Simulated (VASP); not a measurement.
Input of a VASP 6.6.1 run:

The input INCAR:

```
SYSTEM = CoPtO2
PREC = Accurate ; ENCUT = 520
EDIFF = 1E-6 ; ISMEAR = 0
SIGMA = 0.1 ; LREAL = .False.
LASPH = .True. ; NELM = 80
ALGO = Normal ; ISIF = 2
LWAVE = .False. ; LCHARG = .False.
GGA = PS ; NBANDS = 58
```

File KPOINTS:

```
Automatic mesh
0
Gamma
  12 12 2
  0 0 0
```

Contents of POSCAR:

```
CoPtO2
1.0
    2.8101831228      0.0000000000      0.0000000000
   -1.4050915614      2.4336899736      0.0000000000
    1.4157295605      0.0000000000     17.6966195064
Co Pt O
3 3 6
Direct
    0.6666666667      0.3333333333      0.8333333333
    0.3333333333      0.6666666667      0.1666666667
    0.0000000000      0.0000000000      0.5000000000
    0.0000000000      0.0000000000      0.0000000000
    0.6666666667      0.3333333333      0.3333333333
    0.3333333333      0.6666666667      0.6666666667
   -0.0192315872     -0.0002744552      0.8878890481
    0.3525649206      0.6669411219      0.7787776185
    0.6474350794      0.3330588781      0.2212223815
    0.0192315872      0.0002744552      0.1121109519
    0.3141017461      0.6663922114      0.5545557148
    0.6858982539      0.3336077886      0.4454442852
```

Potentials or basis: VASP PAW PBE potentials, release 64 (Co, Pt, O).

The run is started by

```sh
$ cat potpaw_PBE.64/Co/POTCAR potpaw_PBE.64/Pt/POTCAR potpaw_PBE.64/O/POTCAR > POTCAR
$ mpirun -np 1 vasp_std > vasp.out
```

Task: Predict the pressure.

Result: -0.2 GPa.

Task: Estimate the band gap on the k mesh.

Result: Zero (an odd number of electrons rules out a gap without spin polarisation).

Task: Estimate the largest force.

Result: 0.013 eV/Å.

Forces on the atoms (eV/Å):
```
Co   0.000  0.000  0.000
Co   0.000  0.000  0.000
Co   0.000  0.000  0.000
Pt   0.000  0.000  0.000
Pt   0.000  0.000  0.000
Pt   0.000  0.000  0.000
O   -0.006 -0.001 -0.011
O    0.006  0.001  0.011
O   -0.006 -0.001 -0.011
O    0.006  0.001  0.011
O   -0.006 -0.001 -0.011
O    0.006  0.001  0.011
```

Caveat: the cell differs from its parent crystal (shear of c along a, cell held: +8.0 %, then relaxed in part); the PAW data sets were made with another functional, which shifts forces and pressure a little; spin-orbit coupling is left out, which moves the levels of the heavy elements; an odd number of electrons without spin polarisation forces a metal; a magnetic or distorted state may lie lower; the run has no spin polarisation; semilocal functionals often make such compounds metallic where correlation or magnetic order opens a gap, which also shifts bond lengths. Spin polarisation is off, so any magnetic state and its effect on volume and gap are missing.

Time and hardware: the PBEsol single point behind this (12 atoms in its input) needed 17 min of wall time on one MPI rank of Intel Xeon 6975P-C (Granite Rapids). The host was shared with other jobs.
